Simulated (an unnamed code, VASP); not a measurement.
**One calculation of InP, two programs**

INCAR

```
PREC = Accurate ; ENCUT = 600
EDIFF = 1E-7 ; ISMEAR = -1
SIGMA = 0.15 ; LREAL = False
LASPH = True ; NELM = 100
ALGO = Normal ; ISIF = 3
LWAVE = False ; LCHARG = False
GGA = PE ; IBRION = 2
NSW = 80 ; EDIFFG = -0.001
```

File KPOINTS:

```
Automatic mesh
0
Gamma
  14 14 14
```

POSCAR

```
InP
1.0
    0.0000000000      2.7701604156      2.7701604156
    2.7701604156      0.0000000000      2.7701604156
    2.7701604156      2.7701604156      0.0000000000
In P
1 1
Direct
    0.0000000000      0.0000000000      0.0000000000
    0.5000000000      0.5000000000      0.5000000000
```

Input for the unnamed code:

```yaml
crystal:
  lattice:
    - [0.0, 2.7701604149, 2.7701604149]
    - [2.7701604149, 0.0, 2.7701604149]
    - [2.7701604149, 2.7701604149, 0.0]
  atoms:
    - { symbol: In, position: [0.0, 0.0, 0.0] }
    - { symbol: P, position: [0.5, 0.5, 0.5] }
basis:
  ecutwfc: 420
kpoints:
  mp_grid: { grid: [14, 14, 14] }
hamiltonian:
  xc: pbe
scf:
  occupations: { method: fermi_dirac, width: 0.15 }
output:
  forces: true
  stress: true
  eigenvalues: true
relax:
  adjacent_minimum: "off"
  f_tol: 0.001
  max_steps: 60
  cell: { stress_tol: 0.01 }
```

Alike in both runs: task relaxation of cell and atoms; functional PBE; k mesh 14 × 14 × 14; occupations fermi-dirac, width 0.15 eV; no spin polarisation.

|  | VASP | unnamed code |
| --- | --- | --- |
| version | VASP 6.6.1 | unnamed code |
| potentials or method | VASP PAW PBE potentials, release 64 (In_d, P) | scalar-relativistic, plane waves, PAW |
| plane-wave cutoff (eV) | 600 | 420 |
| valence electrons in the cell | 18 | 18 |

|  | VASP | unnamed code | unnamed code less VASP |
| --- | --- | --- | --- |
| gap on the k mesh at the Fermi level, each at its own relaxed structure (eV) | none | none | - |
| relaxed volume (Å³/atom) | 21.30 | 21.30 | -0.003 |
| relaxed length of the cell vector where the two differ most in proportion (Å) | 3.920 | 3.920 | -0.0002 |

A gap of «none» marks a metal or a gap that the smearing closes.

Run times:

|  | unnamed code | VASP |
| --- | --- | --- |
| wall time | 5.8 s | not given |
| run on | 1 thread | 1 core |
| processor | AMD EPYC 9R45 (Zen 5) | Intel Xeon 6975P-C (Granite Rapids) |
| launch command | `dft run input.yaml --threads 1 --pin off --max-ram 3072MiB --backend cpu --events-out ev --progress --plain --runs-dir out` | `mpirun -np 1 vasp_std > vasp.out` |

Each run was timed once on a shared host, so it is rough. The unnamed code's time covers its whole relaxation, of 4 steps. The unnamed code was a development build. These times show the scale of the cost.
